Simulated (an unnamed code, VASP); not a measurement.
## Zr4GePd in VASP and in the unnamed code

```
Zr Ge Pd
1.0
     6.48367    0.00000    0.00000
     0.00000    6.48367    0.00000
     0.00000    0.00000    4.47983
Zr Ge Pd
4 1 1
Direct
  0.27624 0.27624 0.50000
  0.72376 0.72376 0.50000
  0.72376 0.27624 0.50000
  0.27624 0.72376 0.50000
  0.00000 0.00000 0.50000
  0.00000 0.00000 0.00000
```

Alike in both runs: functional PBE; k mesh 4 × 4 × 4; occupations gaussian, width 0.1 eV; no spin polarisation.

The unnamed code relaxed the structure, and its values are those at the end. VASP's run is a single point on that final structure, the one shown.

|  | VASP | unnamed code |
| --- | --- | --- |
| version | VASP 6.6.1 | unnamed code |
| potentials or method | VASP PAW PBE potentials, release 64 (Zr_sv, Ge_d, Pd) | scalar-relativistic, plane waves, PAW |
| plane-wave cutoff (eV) | 620 | 420 |
| valence electrons in the cell | 72 | 80 |

|  | VASP | unnamed code | unnamed code less VASP |
| --- | --- | --- | --- |
| gap on the k mesh at the Fermi level (eV) | none | none | - |
| pressure (GPa) | 0.1 | 0.0 | -0.09 |

A gap of «none» marks a metal or a gap that the smearing closes. With one functional, cell and mesh, what is left measures potentials, basis and numerics. VASP's potentials hold 72 valence electrons a cell and the unnamed code's 80, so a difference there can come from the potentials and not from the codes.

Time and hardware:

- unnamed code: 260 s of wall time on 1 thread of an AMD EPYC (Zen 3), started by `dft run input.yaml --threads 1 --pin off --max-ram 2560MiB --backend cpu --events-out ev --progress --plain --runs-dir out`.

Each run was timed once on a shared host, so it is rough. The unnamed code's time covers its whole relaxation, of 17 steps. The unnamed code was a development build.
